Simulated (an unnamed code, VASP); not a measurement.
# BN in VASP and in the unnamed code

```
N B
1.0
     4.88009    0.00000    0.00000
     0.00000    2.59146    0.00000
     0.00000    0.00000    4.29205
N B
4 4
Cartesian
  1.5671 1.9436 0.4570
  3.3129 0.6479 3.8350
  0.8729 0.6479 2.6031
  4.0072 1.9436 1.6890
  1.6612 0.6479 3.8933
  0.7788 1.9436 1.7473
  4.1013 0.6479 2.5448
  3.2188 1.9436 0.3987
```

Alike in both runs: functional PBEsol; k mesh 6 × 10 × 6; occupations fermi-dirac, width 0.05 eV; no spin polarisation.

```csv
,VASP,unnamed code
version,VASP 6.6.1,unnamed code
potentials or method,"VASP PAW PBE potentials, release 64 (N, B), cutoff 520 eV","all-electron LAPW, scalar-relativistic"
task,single point,band structure
```

The unnamed code gave:

| Property | Result |
| --- | --- |
| gap on the k mesh at the Fermi level (eV) | 5.53 |
| least direct gap on the mesh (eV) | 6.13 |
| pressure (GPa) | -4.8 |
| traceless stress, the component that is largest in VASP (GPa) | 0.29 |
| rms of the force components (eV/Å) | 0.025 |

Question: What did VASP give for the same quantities?

Answer: gap on the k mesh at the Fermi level (eV): 5.53; least direct gap on the mesh (eV): 6.13; pressure (GPa): -4.4; traceless stress, the component that is largest in VASP (GPa): 0.31; rms of the force components (eV/Å): 0.026.

VASP's potentials were made for PBE, not for PBEsol. Atom by atom the forces differ by 0.007 eV/Å (rms over components). The unnamed code ran all-electron here, and VASP with PAW potentials.

Cost of the runs:

- unnamed code: 12 s of wall time on 4 threads of an Intel Xeon 6975P-C (Granite Rapids), started by `dft run input.yaml --threads 4 --pin off --max-ram 12288MiB --backend cpu --events-out ev --progress --plain --runs-dir out`.

Each run was timed once on a shared host, so it is rough. A time includes anything else that the run computed. The unnamed code was a development build.
